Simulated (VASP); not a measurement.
# Zn2CdSe3 (I-4m2) in VASP: notebook, part 2 of 2

VASP 6.6.1. Earlier steps stand in the parts before.

## Step 4: Single point, PBE

Contents of INCAR:

```
SYSTEM = Zn2CdSe3
  PREC = Accurate
  ENCUT = 520
  EDIFF = 1E-6
  ISMEAR = 0
  SIGMA = 0.1
  LREAL = .False.
  LASPH = .True.
  NELM = 80
  ALGO = Normal
  ISIF = 2
  LWAVE = .False.
  LCHARG = .True.
  GGA = PE
  LELF = .True.
  LVHAR = .True.
  NBANDS = 36
```

Contents of KPOINTS:

```
regular mesh
0
Gamma
  6 6 6
  0 0 0
```

Contents of POSCAR:

```
Zn2CdSe3
1.0
   -2.0773080162      2.0773080162      8.8571552158
    2.0773080162     -2.0773080162      8.8571552158
    2.0773080162      2.0773080162     -8.8571552158
Zn Cd Se
2 1 3
Direct
    0.8284502656      0.8284502656      0.0000000000
    0.1715497344      0.1715497344      0.0000000000
    0.5000000000      0.5000000000      0.0000000000
    0.4062654379      0.9062654379      0.5000000000
    0.0937345621      0.5937345621      0.5000000000
    0.7500000000      0.2500000000      0.5000000000
```

Potentials or basis: VASP PAW PBE potentials, release 64 (Zn, Cd, Se).

Started as:

```bash
$ cat potpaw_PBE.64/Zn/POTCAR potpaw_PBE.64/Cd/POTCAR potpaw_PBE.64/Se/POTCAR > POTCAR
$ mpirun -np 1 vasp_std > vasp.out
```

OUTCAR:

```text
SYSTEM = Zn2CdSe3
   PREC = Accurate
   ENCUT = 520
   EDIFF = 1E-6
   ISMEAR = 0
   LREAL = .False.
   LASPH = .True.
   NELM = 80
   ISIF = 2
   GGA = PE

 ion  position               nearest neighbor table
   1  0.828  0.828  0.000-   4 2.49   4 2.49   6 2.50   6 2.50
   2  0.172  0.172  0.000-   5 2.49   5 2.49   6 2.50   6 2.50
   3  0.500  0.500  0.000-   5 2.66   4 2.66   5 2.66   4 2.66
   4  0.406  0.906  0.500-   1 2.49   1 2.49   3 2.66   3 2.66
   5  0.094  0.594  0.500-   2 2.49   2 2.49   3 2.66   3 2.66
   6  0.750  0.250  0.500-   1 2.50   2 2.50   1 2.50   2 2.50

  LATTYP: Found a body centered tetragonal cell.
 ALAT       =     4.1546160324
 C/A-ratio  =     4.2637659638

  Lattice vectors:

 A1 = (  -2.0773080162,   2.0773080162,   8.8571552158)
 A2 = (   2.0773080162,  -2.0773080162,   8.8571552158)
 A3 = (   2.0773080162,   2.0773080162,  -8.8571552158)

Analysis of symmetry for initial positions (statically):
=====================================================================
 Subroutine PRICEL returns:
 Original cell was already a primitive cell.

 Routine SETGRP: Setting up the symmetry group for a
 body centered tetragonal supercell.

 Subroutine GETGRP returns: Found  8 space group operations
 (whereof  8 operations were pure point group operations)
 out of a pool of 16 trial point group operations.

The static configuration has the point symmetry D_2d.

Analysis of symmetry for dynamics (positions and initial velocities):
=====================================================================
 Subroutine PRICEL returns:
 Original cell was already a primitive cell.

 Routine SETGRP: Setting up the symmetry group for a
 body centered tetragonal supercell.

 Subroutine GETGRP returns: Found  8 space group operations
 (whereof  8 operations were pure point group operations)
 out of a pool of 16 trial point group operations.

[... 130 lines left out ...]
  Fermi-wavevector in a.u.,A,eV,Ry     =   1.157233  2.186853 18.220756  1.339188
  Thomas-Fermi vector in A             =   2.293846
   LORBIT       =      0    0 simple, 1 ext, 2 COOP (PROOUT), +10 PAW based schemes
   GGA     = PE    functional components
   LHFCALC =     F    Hartree Fock is set to
   AEXX    =    0.0000 exact exchange contribution
   IVDW    =     0    specifies the selected vdW correction
   LEPSILON=     F    determine dielectric tensor
   LRPA    =     F    only Hartree local field effects (RPA)
 non-spin polarized calculation
 Gauss-broadening in eV      SIGMA  =   0.10
  energy-cutoff  :      520.00
  volume of cell :      152.88
 maximum number of plane-waves:      4137
 NGX is ok and might be reduce to    70

 number of electron      54.0000004 magnetization

 Free energy of the ion-electron system (eV)
  ---------------------------------------------------
  ext. energy  EPLUGINS =         0.00000000
  ---------------------------------------------------
  free energy    TOTEN  =       -17.48979939 eV

  energy without entropy =      -17.48979939  energy(sigma->0) =      -17.48979939

 E-fermi :   1.5126     XC(G=0):  -8.9955

 val. band max:        1.0812603720   @ k =   0.0000   0.0000   0.0000
 cond. band min:       1.9107765357   @ k =   0.0000   0.0000   0.0000
 fundamental gap:      0.8295161637
 Fermi energy:         1.5125712962

 k-point     1 :       0.0000    0.0000    0.0000
  band No.  band energies     occupation
      1     -11.7525      2.00000
      2     -11.2157      2.00000
      3     -11.0568      2.00000
      4      -6.7019      2.00000
      5      -6.7019      2.00000
      6      -6.6616      2.00000
[... 925 lines left out ...]
     35       7.2920      0.00000
     36       8.0022      0.00000

 [... further k-points ...]

------------------------ aborting loop because EDIFF is reached ----------------------------------------

  FORCE on cell =-STRESS in cart. coord.  units (eV):
  Direction    XX          YY          ZZ          XY          YZ          ZX
  --------------------------------------------------------------------------------------
  -------------------------------------------------------------------------------------
  Total        0.1851143      0.1851143      0.3464124      0.0000000      0.0000000     -0.0000000
  in kB        1.9399681      1.9399681      3.6303461      0.0000000      0.0000000     -0.0000000
  external PRESSURE =       2.5034274 kB  Pullay stress =       0.0000000 kB

 VOLUME and BASIS-vectors are now :
 -----------------------------------------------------------------------------
  energy-cutoff  :      520.00
  volume of cell :      152.88
      direct lattice vectors                 reciprocal lattice vectors
    -2.077308016  2.077308016  8.857155216     0.000000000  0.240696130  0.056451534
     2.077308016 -2.077308016  8.857155216     0.240696130  0.000000000  0.056451534
     2.077308016  2.077308016 -8.857155216     0.240696130  0.240696130  0.000000000

 POSITION                                       TOTAL-FORCE (eV/Angst)
 -----------------------------------------------------------------------------------
      0.00000      0.00000     14.67543         0.000000     -0.000000     -0.001163
      0.00000      0.00000      3.03889         0.000000     -0.000000      0.001163
      0.00000      0.00000      8.85716        -0.000000      0.000000     -0.000000
      2.07731      0.00000      7.19671        -0.000000      0.000000     -0.003163
      2.07731      0.00000      1.66044        -0.000000      0.000000      0.003163
      0.00000      2.07731      4.42858        -0.000000      0.000000      0.000000
 -----------------------------------------------------------------------------------
    total drift:                               -0.000002      0.000002      0.000000

  FREE ENERGIE OF THE ION-ELECTRON SYSTEM (eV)
  ---------------------------------------------------
  free  energy   TOTEN  =       -17.4897993886 eV

  energy  without entropy=      -17.4897993885  energy(sigma->0) =      -17.48979939
```

Wall time 4.8 min (1 thread of Intel Xeon 6975P-C (Granite Rapids), shared host); peak memory 0.73 GiB.

What came out:

```yaml
Free_energy: -17.4898 eV
Pressure: 0.3 GPa
Largest_force: 0.003 eV/Å
Band_gap_on_the_k_mesh: 0.83 eV
```

Forces on the atoms (eV/Å):
```
Zn   0.000  0.000 -0.001
Zn   0.000  0.000  0.001
Cd   0.000  0.000  0.000
Se   0.000  0.000 -0.003
Se   0.000  0.000  0.003
Se   0.000  0.000  0.000
```

Levels at points of the mesh, in eV from the valence-band top:
| k point | band 23 | band 24 | band 25 | band 26 | band 27 | band 28 | band 29 | band 30 | band 31 | band 32 |
| --- | --- | --- | --- | --- | --- | --- | --- | --- | --- | --- |
| (0.00, 0.00, 0.00) | -1.38 | -1.38 | -0.09 | 0.00 | 0.00 | 0.83 | 3.38 | 3.42 | 3.75 | 4.05 |
| (0.50, 0.00, 0.00) | -1.72 | -0.98 | -0.97 | -0.78 | -0.52 | 2.35 | 3.37 | 3.53 | 5.62 | 6.18 |
| (0.50, 0.50, 0.00) | -2.27 | -2.26 | -2.24 | -1.93 | -1.92 | 3.09 | 3.47 | 4.35 | 4.52 | 4.59 |
| (0.50, 0.50, 0.50) | -1.83 | -0.75 | -0.75 | -0.45 | -0.45 | 2.64 | 2.74 | 3.24 | 3.45 | 4.77 |

A k mesh can miss the band edges.

## Step 5: Relaxation of cell and atoms, PBE

This run uses another cell than the first one, of 23.01 Å³/atom.

Contents of INCAR:

```
SYSTEM = Zn2CdSe3
ALGO = Normal
EDIFF = 1E-6
EDIFFG = -0.04
ENCUT = 600
GGA = PE
IBRION = 2
ISIF = 3
ISMEAR = 0
LASPH = .True.
LCHARG = .False.
LREAL = .False.
LWAVE = .False.
NELM = 100
NSW = 90
PREC = Accurate
SIGMA = 0.1
```

Contents of KPOINTS:

```
k-points
0
Gamma
  6 6 6
  0 0 0
```

Contents of POSCAR:

```
Zn2CdSe3
1.0
   -2.0113301300      2.0113301300      8.5333510600
    2.0113301300     -2.0113301300      8.5333510600
    2.0113301300      2.0113301300     -8.5333510600
Zn Cd Se
2 1 3
Direct
    0.8333333300      0.8333333300      0.0000000000
    0.1666666700      0.1666666700      0.0000000000
    0.5000000000      0.5000000000      0.0000000000
    0.4166666700      0.9166666700      0.5000000000
    0.0833333300      0.5833333300      0.5000000000
    0.7500000000      0.2500000000      0.5000000000
```

Started as:

```bash
$ cat potpaw_PBE.64/Zn/POTCAR potpaw_PBE.64/Cd/POTCAR potpaw_PBE.64/Se/POTCAR > POTCAR
$ mpirun -np 1 vasp_std > vasp.out
```

Run time: 25 min. Hardware: 1 thread of Intel Xeon 6975P-C (Granite Rapids), shared host; peak memory 0.94 GiB.

It converged, with:

| Quantity | Value |
| --- | --- |
| Free energy | -17.4869 eV |
| Relaxed volume | 25.52 Å³/atom |
| Relaxed cell | a = 9.359 Å, b = 9.359 Å, c = 9.359 Å, α = 154.37°, β = 154.37°, γ = 36.56° |
| Space group after relaxing (to 0.1 Å) | I-4m2 (No. 119) |
| Energy gained by relaxing | 108.8 meV/atom |
| Ionic steps | 8 |
| Pressure after relaxing | 0.1 GPa |
| Largest force after relaxing | 0.019 eV/Å |
| Band gap on the k mesh | 0.82 eV |

Forces in eV/Å, atoms in the order of the input:
```
Zn   0.000  0.000  0.005
Zn   0.000  0.000 -0.005
Cd   0.000  0.000  0.000
Se   0.000  0.000  0.019
Se   0.000  0.000 -0.019
Se   0.000  0.000  0.000
```

Step by step:
| step | energy change (eV) | largest force (eV/Å) | pressure (GPa) | volume (Å³) |
| --- | --- | --- | --- | --- |
| 1 | 0.0000 | 1.8556 | 8.20 | 138.08 |
| 2 | -0.5075 | 0.4165 | -2.48 | 162.98 |
| 3 | -0.5471 | 0.6601 | -0.74 | 156.88 |
| 4 | -0.5956 | 0.4232 | -0.37 | 155.35 |
| 5 | -0.6342 | 0.3511 | 0.48 | 152.22 |
| 6 | -0.6491 | 0.1651 | -0.06 | 153.71 |
| 7 | -0.6505 | 0.1043 | -0.26 | 154.30 |
| 8 | -0.6526 | 0.0188 | 0.12 | 153.14 |

Final structure:
```cif
data_structure
_symmetry_space_group_name_H-M 'P 1'
_symmetry_Int_Tables_number 1
_cell_length_a 9.3586
_cell_length_b 9.3586
_cell_length_c 9.3586
_cell_angle_alpha 154.372
_cell_angle_beta 154.372
_cell_angle_gamma 36.559
_cell_volume 153.14
loop_
_atom_site_label
_atom_site_type_symbol
_atom_site_fract_x
_atom_site_fract_y
_atom_site_fract_z
_atom_site_occupancy
Zn1 Zn 0.82833 0.82833 0.00000 1
Zn2 Zn 0.17167 0.17167 0.00000 1
Cd1 Cd 0.50000 0.50000 0.00000 1
Se1 Se 0.40610 0.90610 0.50000 1
Se2 Se 0.09390 0.59390 0.50000 1
Se3 Se 0.75000 0.25000 0.50000 1
```

Levels at points of the mesh, in eV from the valence-band top:
| k point | band 24 | band 25 | band 26 | band 27 | band 28 | band 29 | band 30 | band 31 |
| --- | --- | --- | --- | --- | --- | --- | --- | --- |
| (0.00, 0.00, 0.00) | -1.37 | -0.10 | 0.00 | 0.00 | 0.82 | 3.39 | 3.43 | 3.75 |
| (0.50, 0.00, 0.00) | -0.98 | -0.96 | -0.79 | -0.51 | 2.34 | 3.37 | 3.51 | 5.60 |
| (0.50, 0.50, 0.00) | -2.27 | -2.24 | -1.93 | -1.93 | 3.09 | 3.45 | 4.33 | 4.50 |
| (0.50, 0.50, 0.50) | -0.75 | -0.75 | -0.44 | -0.44 | 2.63 | 2.73 | 3.25 | 3.46 |

A k mesh can miss the band edges.

## Step 6: The runs side by side

```tsv
task	cell	k mesh	cutoff (eV)	smearing	gap on the mesh (eV)	pressure (GPa)	largest force (eV/Å)
single point	a = 9.373 Å, angles 154.5, 154.5, 36.4°, 6 atoms, atomic positions A	10 × 10 × 10	520	gaussian 0.02 eV	0.82	0.2	0.01
single point	a = 8.995 Å, angles 154.2, 154.2, 36.9°, 6 atoms, atomic positions B	6 × 6 × 6	520	gaussian 0.1 eV	1.15	8.2	1.86
single point	a = 9.332 Å, angles 154.3, 154.3, 36.7°, 6 atoms, atomic positions C	6 × 6 × 6	520	gaussian 0.1 eV	0.83	0.3	-
relaxation of cell and atoms	relaxed from a = 8.995 Å, angles 154.2, 154.2, 36.9°, 6 atoms, atomic positions B	6 × 6 × 6	600	gaussian 0.1 eV	0.82	0.1	0.02
```

Alike in all rows: level PBE; potentials or basis VASP PAW PBE potentials, release 64 (Zn, Cd, Se); no spin polarisation.

Caveats: the cell stands under pressure (at least some runs); forces of over 1 eV/Å act on the atoms, so gaps and moduli don't describe the material at rest (at least some runs).

Absolute energies hang on the potentials; compare differences alone.
